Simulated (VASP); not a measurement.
# InP in VASP: notebook, part 2 of 3

VASP 6.6.1. The steps go on from the part before.

**3. Single point, LDA**

This run uses another cell than the first one.

Input file INCAR:

```
PREC = Accurate
ENCUT = 400
EDIFF = 1E-6
ISMEAR = 0
SIGMA = 0.02
LREAL = False
LASPH = True
NELM = 120
ALGO = Normal
ISIF = 2
LWAVE = False
LCHARG = False
LDIPOL = True
IDIPOL = 3
DIPOL = 0.5 0.5 0.500
NBANDS = 16
GGA_COMPAT = False
NELMDL = -8
```

Input file KPOINTS:

```
Automatic mesh
0
Gamma
  9 9 1
```

Input file POSCAR:

```
InP
1.0
    3.8790000000      0.0000000000      0.0000000000
   -1.9395000000      3.3593125413      0.0000000000
    0.0000000000      0.0000000000     28.0000000000
In P
1 1
Direct
    0.3333333333      0.6666666667      0.5127500000
    0.6666666667      0.3333333333      0.4872500000
```

Potentials or basis: VASP PAW LDA potentials, release 64 (In_d, P).

Command:

```bash
cat potpaw_LDA.64/In_d/POTCAR potpaw_LDA.64/P/POTCAR > POTCAR
mpirun -np 1 vasp_std > vasp.out
```

OUTCAR:

```text
PREC = Accurate
   ENCUT = 400
   EDIFF = 1E-6
   ISMEAR = 0
   LREAL = False
   LASPH = True
   NELM = 120
   ISIF = 2
   NELMDL = -8

 ion  position               nearest neighbor table
   1  0.333  0.667  0.513-   2 2.35   2 2.35   2 2.35
   2  0.667  0.333  0.487-   1 2.35   1 2.35   1 2.35

  LATTYP: Found a hexagonal cell.
 ALAT       =     3.8790000000
 C/A-ratio  =     7.2183552462

  Lattice vectors:

 A1 = (   3.8790000000,   0.0000000000,   0.0000000000)
 A2 = (  -1.9395000000,   3.3593125413,   0.0000000000)
 A3 = (   0.0000000000,   0.0000000000,  28.0000000000)

Analysis of symmetry for initial positions (statically):
=====================================================================
 Subroutine PRICEL returns:
 Original cell was already a primitive cell.

 Routine SETGRP: Setting up the symmetry group for a
 hexagonal supercell.

 Subroutine GETGRP returns: Found  6 space group operations
 (whereof  6 operations were pure point group operations)
 out of a pool of 24 trial point group operations.

The static configuration has the point symmetry C_3v.

Analysis of symmetry for dynamics (positions and initial velocities):
=====================================================================
 Subroutine PRICEL returns:
 Original cell was already a primitive cell.

 Routine SETGRP: Setting up the symmetry group for a
 hexagonal supercell.

 Subroutine GETGRP returns: Found  6 space group operations
 (whereof  6 operations were pure point group operations)
 out of a pool of 24 trial point group operations.

The dynamic configuration has the point symmetry C_3v.

 Subroutine INISYM returns: Found  6 space group operations
 (whereof  6 operations are pure point group operations),
 and found     1 'primitive' translations

----------------------------------------------------------------------------------------

                                     Primitive cell
[... 103 lines left out ...]
   GGA     = CA    functional components
   LHFCALC =     F    Hartree Fock is set to
   AEXX    =    0.0000 exact exchange contribution
   IVDW    =     0    specifies the selected vdW correction
   LEPSILON=     F    determine dielectric tensor
   LRPA    =     F    only Hartree local field effects (RPA)
 non-spin polarized calculation
 Gauss-broadening in eV      SIGMA  =   0.02
  energy-cutoff  :      400.00
  volume of cell :      364.86
 maximum number of plane-waves:      6655
 NGX is ok and might be reduce to    28
   NGX = 13   NGY = 13   NGZ = 91

 dipolmoment           0.000000      0.000000      0.000002 electrons x Angstroem

 number of electron      17.9999993 magnetization

 dipolmoment           0.000000      0.000000     -0.101621 electrons x Angstroem

 Free energy of the ion-electron system (eV)
  ---------------------------------------------------
  ext. energy  EPLUGINS =         0.00000000
  ---------------------------------------------------
  free energy    TOTEN  =        -8.26064538 eV

  energy without entropy =       -8.26064538  energy(sigma->0) =       -8.26064538

 E-fermi :  -3.2432     XC(G=0):  -1.7295

 val. band max:       -3.3528280701   @ k =   0.0000   0.0000   0.0000
 cond. band min:      -2.0573309481   @ k =   0.4444   0.1111   0.0000
 fundamental gap:      1.2954971220
 Fermi energy:        -3.2431562861

 k-point     1 :       0.0000    0.0000    0.0000
  band No.  band energies     occupation
      1     -17.8838      2.00000
      2     -17.7773      2.00000
      3     -17.7773      2.00000
      4     -17.5540      2.00000
      5     -17.5540      2.00000
      6     -14.5741      2.00000
[... 205 lines left out ...]
      3     -17.6419      2.00000
      4     -17.5672      2.00000
      5     -17.5397      2.00000
      6     -12.2255      2.00000
[... 8 lines left out ...]
     15       4.2323      0.00000
     16       4.9271      0.00000

------------------------ aborting loop because EDIFF is reached ----------------------------------------

 vacuum level on the upper side and lower side of the slab       (xc-potential included)        -0.698         0.684

  FORCE on cell =-STRESS in cart. coord.  units (eV):
  Direction    XX          YY          ZZ          XY          YZ          ZX
  --------------------------------------------------------------------------------------
  -------------------------------------------------------------------------------------
  Total        4.4971405      4.4971405      0.0937589      0.0000000     -0.0000000      0.0000000
  in kB       19.7478044     19.7478044      0.4117133      0.0000000     -0.0000000      0.0000000
  external PRESSURE =      13.3024407 kB  Pullay stress =       0.0000000 kB

 VOLUME and BASIS-vectors are now :
 -----------------------------------------------------------------------------
  energy-cutoff  :      400.00
  volume of cell :      364.86
      direct lattice vectors                 reciprocal lattice vectors
     3.879000000  0.000000000  0.000000000     0.257798402  0.148839977  0.000000000
    -1.939500000  3.359312541  0.000000000     0.000000000  0.297679953  0.000000000
     0.000000000  0.000000000 28.000000000     0.000000000  0.000000000  0.035714286

 POSITION                                       TOTAL-FORCE (eV/Angst)
 -----------------------------------------------------------------------------------
     -0.00000      2.23954     14.35700        -0.000000      0.000000      0.151269
      1.93950      1.11977     13.64300         0.000000     -0.000000     -0.151269
 -----------------------------------------------------------------------------------
    total drift:                                0.000000     -0.000000     -0.000937

  FREE ENERGIE OF THE ION-ELECTRON SYSTEM (eV)
  ---------------------------------------------------
  free  energy   TOTEN  =        -8.2606453844 eV

  energy  without entropy=       -8.2606453844  energy(sigma->0) =       -8.26064538

 vacuum level on the upper side and lower side of the slab         0.621         2.033
```

It took 2.2 min on 1 thread of Intel Xeon 8481C, shared host; peak memory 0.31 GiB.

What came out:

- Free energy: -8.2606 eV
- Largest force: 0.151 eV/Å
- Band gap on the k mesh: 1.30 eV (least direct gap 1.60 eV)

Forces in eV/Å, atoms in the order of the input:
```
In   0.000  0.000  0.151
P    0.000  0.000 -0.151
```

Caveat: spin-orbit coupling is left out, which moves the levels of the heavy elements.

**4. Single point, LDA**

This run uses another cell than the first one.

Input file INCAR:

```
ALGO     = Normal         # electronic algorithm
DIPOL    = 0.5 0.5 0.500
EDIFF    = 1E-6           # SCF threshold, eV
ENCUT    = 400            # plane-wave cutoff, eV
GGA_COMPAT= False        
IDIPOL   = 3            
ISIF     = 2              # what is computed and relaxed
ISMEAR   = 0              # smearing method
LASPH    = True           # aspherical terms in the spheres
LCHARG   = True           # write CHGCAR
LDIPOL   = True         
LELF     = True           # ELF
LREAL    = False          # projectors in reciprocal space
LVACPOTAV= True         
LVHAR    = True         
LWAVE    = False          # write WAVECAR
NBANDS   = 16             # bands
NELM     = 120            # most SCF steps
NELMDL   = -8           
PREC     = Accurate       # precision mode
SIGMA    = 0.02           # smearing width, eV
```

Input file KPOINTS:

```
k-points
0
Gamma
  9 9 1
```

Input file POSCAR:

```
InP
1.0
    4.0120000000      0.0000000000      0.0000000000
   -2.0060000000      3.4744939200      0.0000000000
    0.0000000000      0.0000000000     28.0000000000
In P
1 1
Direct
    0.3333333333      0.6666666667      0.5178571429
    0.6666666667      0.3333333333      0.4821428571
```

Command:

```bash
cat potpaw_LDA.64/In_d/POTCAR potpaw_LDA.64/P/POTCAR > POTCAR
mpirun -np 1 vasp_std > vasp.out
```

Run time: 2.5 min. Hardware: 1 thread of Intel Xeon (Emerald Rapids), shared host; peak memory 0.31 GiB.

The run converged. Its results:

* Free energy: -8.2071 eV
* Largest force: 1.480 eV/Å
* Band gap on the k mesh: 0.62 eV (least direct gap 0.92 eV)

Forces on the atoms (eV/Å):
```
In   0.000  0.000 -1.480
P    0.000  0.000  1.480
```

Levels at points of the mesh, in eV from the valence-band top:
```
           k point  band 7  band 8  band 9  band 10  band 11  band 12
(0.00, 0.00, 0.00)   -3.60    0.00    0.00     0.92     2.50     3.68
```

Caveat: semilocal functionals underestimate gaps, and a narrow one can read as zero; spin-orbit coupling is left out, which moves the levels of the heavy elements.

**5. Single point, LDA**

This run uses another cell than the first one.

Input file INCAR:

```
SYSTEM = InP
PREC     = Accurate       ! precision mode
ENCUT    = 400            ! plane-wave cutoff, eV
EDIFF    = 1E-6           ! SCF threshold, eV
ISMEAR   = 0              ! smearing method
SIGMA    = 0.02           ! smearing width, eV
LREAL    = .False.        ! projectors in reciprocal space
LASPH    = .True.         ! aspherical terms in the spheres
NELM     = 120            ! most SCF steps
ALGO     = Normal         ! electronic algorithm
ISIF     = 2              ! what is computed and relaxed
LWAVE    = .False.        ! write WAVECAR
LCHARG   = .True.         ! write CHGCAR
LDIPOL   = .True.       
IDIPOL   = 3            
DIPOL    = 0.5 0.5 0.500
LELF     = .True.         ! ELF
LVHAR    = .True.       
LVACPOTAV= .True.       
NBANDS   = 16             ! bands
GGA_COMPAT= .False.      
NELMDL   = -8
```

Input file KPOINTS:

```
Automatic mesh
0
Gamma
  9 9 1
  0 0 0
```

Input file POSCAR:

```
InP
1.0
    4.3450000000      0.0000000000      0.0000000000
   -2.1725000000      3.7628803794      0.0000000000
    0.0000000000      0.0000000000     28.0000000000
In P
1 1
Direct
    0.3333333333      0.6666666667      0.5051071429
    0.6666666667      0.3333333333      0.4948928571
```

Potentials or basis: VASP PAW LDA potentials, release 64 (In_d, P).

Command:

```bash
cat potpaw_LDA.64/In_d/POTCAR potpaw_LDA.64/P/POTCAR > POTCAR
mpirun -np 1 vasp_std > vasp.out
```

OUTCAR:

```text
SYSTEM = InP
   PREC = Accurate
   ENCUT = 400
   EDIFF = 1E-6
   ISMEAR = 0
   LREAL = .False.
   LASPH = .True.
   NELM = 120
   ISIF = 2
   NELMDL = -8

 ion  position               nearest neighbor table
   1  0.333  0.667  0.505-   2 2.52   2 2.52   2 2.52
   2  0.667  0.333  0.495-   1 2.52   1 2.52   1 2.52

  LATTYP: Found a hexagonal cell.
 ALAT       =     4.3450000000
 C/A-ratio  =     6.4441887227

  Lattice vectors:

 A1 = (   4.3450000000,   0.0000000000,   0.0000000000)
[... 404 lines left out ...]

  FORCE on cell =-STRESS in cart. coord.  units (eV):
  Direction    XX          YY          ZZ          XY          YZ          ZX
  --------------------------------------------------------------------------------------
  -------------------------------------------------------------------------------------
  Total       -3.0656426     -3.0656426     -0.0176464      0.0000000      0.0000000      0.0000000
  in kB      -10.7291146    -10.7291146     -0.0617586      0.0000000      0.0000000      0.0000000
  external PRESSURE =      -7.1733293 kB  Pullay stress =       0.0000000 kB

 VOLUME and BASIS-vectors are now :
 -----------------------------------------------------------------------------
  energy-cutoff  :      400.00
  volume of cell :      457.79
      direct lattice vectors                 reciprocal lattice vectors
     4.345000000  0.000000000  0.000000000     0.230149597  0.132876932  0.000000000
    -2.172500000  3.762880379  0.000000000     0.000000000  0.265753864  0.000000000
     0.000000000  0.000000000 28.000000000     0.000000000  0.000000000  0.035714286

 POSITION                                       TOTAL-FORCE (eV/Angst)
 -----------------------------------------------------------------------------------
     -0.00000      2.50859     14.14300         0.000000      0.000000     -0.004431
      2.17250      1.25429     13.85700         0.000000     -0.000000      0.004431
 -----------------------------------------------------------------------------------
    total drift:                                0.000000     -0.000000      0.000020

  FREE ENERGIE OF THE ION-ELECTRON SYSTEM (eV)
  ---------------------------------------------------
  free  energy   TOTEN  =        -8.3849929879 eV

  energy  without entropy=       -8.3846409772  energy(sigma->0) =       -8.38481698

 vacuum level on the upper side and lower side of the slab         0.880         1.379
```

stdout:

```text
POSCAR found type information on POSCAR InP
 POSCAR found :  2 types and       2 ions
 scaLAPACK will be used
 LDA part: xc-table for (Slater(with rela. corr.)+CA(PZ))
 , standard interpolation
 POSCAR, INCAR and KPOINTS ok, starting setup
 FFT: planning ... GRIDC
 FFT: planning ... GRID_SOFT
 FFT: planning ... GRID
 WAVECAR not read
 entering main loop
 -----------------------------------------------------------------------------
|                                                                             |
|           W    W    AA    RRRRR   N    N  II  N    N   GGGG   !!!           |
|           W    W   A  A   R    R  NN   N  II  NN   N  G    G  !!!           |
|           W    W  A    A  R    R  N N  N  II  N N  N  G       !!!           |
|           W WW W  AAAAAA  RRRRR   N  N N  II  N  N N  G  GGG   !            |
|           WW  WW  A    A  R   R   N   NN  II  N   NN  G    G                |
|           W    W  A    A  R    R  N    N  II  N    N   GGGG   !!!           |
|                                                                             |
|     Did not find any points to average over, which means that no vacuum     |
|     field-free region was found. Please increase the size of  your cell     |
|     in the dimension of the dipole correction to obtain accurate            |
|     workfunction values.                                                    |
|                                                                             |
 -----------------------------------------------------------------------------
```

It took 72 s on 1 thread of Intel Xeon 8481C, shared host; peak memory 0.32 GiB.

Results:

* Free energy: -8.3850 eV
* Largest force: 0.004 eV/Å
* Band gap on the k mesh: 0.01 eV (least direct gap 0.62 eV)

Forces on the atoms (eV/Å):
```
In   0.000  0.000 -0.004
P    0.000  0.000  0.004
```

Caveat: semilocal functionals underestimate gaps, and a narrow one can read as zero; spin-orbit coupling is left out, which moves the levels of the heavy elements.

[end of part 2 of 3]
